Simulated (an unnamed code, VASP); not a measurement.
**Two plane-wave programs on Te2Mo**

```xyz
3
Lattice="3.5046 0.0000 0.0000 -1.7523 3.0351 0.0000 0.0000 0.0000 32.0000" Properties=species:S:1:pos:R:3 pbc="T T T"
Mo    0.0000    0.0000   16.0000
Te    0.0000    2.0234   17.8166
Te    0.0000    2.0234   14.1834
```

Alike in both runs: functional PBE; dispersion D3(BJ); k mesh 9 × 9 × 1; occupations gaussian, width 0.02 eV; no spin polarisation.

The unnamed code relaxed the structure, and its values are those at the end. VASP's run is a single point on that final structure, the one shown.

|  | VASP | unnamed code |
| --- | --- | --- |
| version | VASP 6.6.1 | unnamed code |
| potentials or method | VASP PAW PBE potentials, release 64 (Mo_sv, Te), cutoff 400 eV | scalar-relativistic, plane waves, PAW |
| valence electrons in the cell | 26 | 46 |

|  | VASP | unnamed code | unnamed code less VASP |
| --- | --- | --- | --- |
| gap on the k mesh at the Fermi level (eV) | 1.19 | 1.19 | +0.001 |
| least direct gap on the mesh (eV) | 1.19 | 1.19 | +0.001 |
| rms of the force components (eV/Å) | 0.007 | 0.000 | -0.0071 |

VASP's potentials hold 26 valence electrons a cell and the unnamed code's 46, so a difference there can come from the potentials and not from the codes. The unnamed code's warnings: dispersion switch in reach, relaxed geometry near dispersion switch.

Spin-orbit coupling is off throughout.

Time and hardware:

- unnamed code: 17 s of wall time on 2 threads of an AMD EPYC 9R45 (Zen 5), started by `dft run input.yaml --threads 2 --pin off --max-ram 6144MiB --backend cpu --events-out ev --progress --plain --runs-dir out`.

Each time is that of a single run on a host shared with other jobs, which can slow it. The unnamed code's time covers its whole relaxation, of 7 steps. The unnamed code was a development build.
